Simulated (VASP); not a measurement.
Wanted: the native input for a VASP 6.6.1 run.

```
Task                   : single point
Functional             : revPBE
Potentials or basis    : VASP PAW PBE potentials, release 64 (Ti_sv)
Cutoff                 : 500 eV
k mesh                 : 11 × 11 × 11
Occupations            : fermi-dirac, width 0.1 eV
Spin                   : no spin polarisation
Dipole correction      : no
Further INCAR settings : ALGO = Normal; EDIFF = 1e-06; NBANDS = 19
```

The structure of Ti lies in POSCAR:

```
Ti
1.0
    0.0000000000      2.9328816960      2.9328816960
    2.9328816960      0.0000000000      2.9328816960
    2.9328816960      2.9328816960      0.0000000000
Ti
2
Direct
    0.1250000000      0.1250000000      0.1250000000
    0.8750000000      0.8750000000      0.8750000000
```

This isn't the form of Ti at room conditions, which is hcp.

The input as run:

INCAR

```
ALGO     = Normal         # electronic algorithm
EDIFF    = 1E-6           # SCF threshold, eV
ENCUT    = 500            # plane-wave cutoff, eV
GGA      = RE             # functional
GGA_COMPAT= F            
ISIF     = 2              # what is computed and relaxed
ISMEAR   = -1             # smearing method
LASPH    = T              # aspherical terms in the spheres
LCHARG   = T              # write CHGCAR
LELF     = T              # ELF
LREAL    = F              # projectors in reciprocal space
LVHAR    = T            
LWAVE    = F              # write WAVECAR
NBANDS   = 19             # bands
NELM     = 120            # most SCF steps
PREC     = Accurate       # precision mode
SIGMA    = 0.1            # smearing width, eV
```

KPOINTS

```
k-points
0
Gamma
  11 11 11
```

Potentials or basis: VASP PAW PBE potentials, release 64 (Ti_sv).

The run is started by

```bash
$ cat potpaw_PBE.64/Ti_sv/POTCAR > POTCAR
$ mpirun -np 1 vasp_std > vasp.out
```

Results of the run:

```
Pressure               : -1.0 GPa
Band gap on the k mesh : zero (bands 12 and 13 overlap by 0.18 eV)
```

Caveat: the PAW data sets were made with another functional, which shifts forces and pressure a little.

Wall time 50 s on 1 thread of Intel Xeon 8481C, with other jobs on the host, peak memory 0.19 GiB.
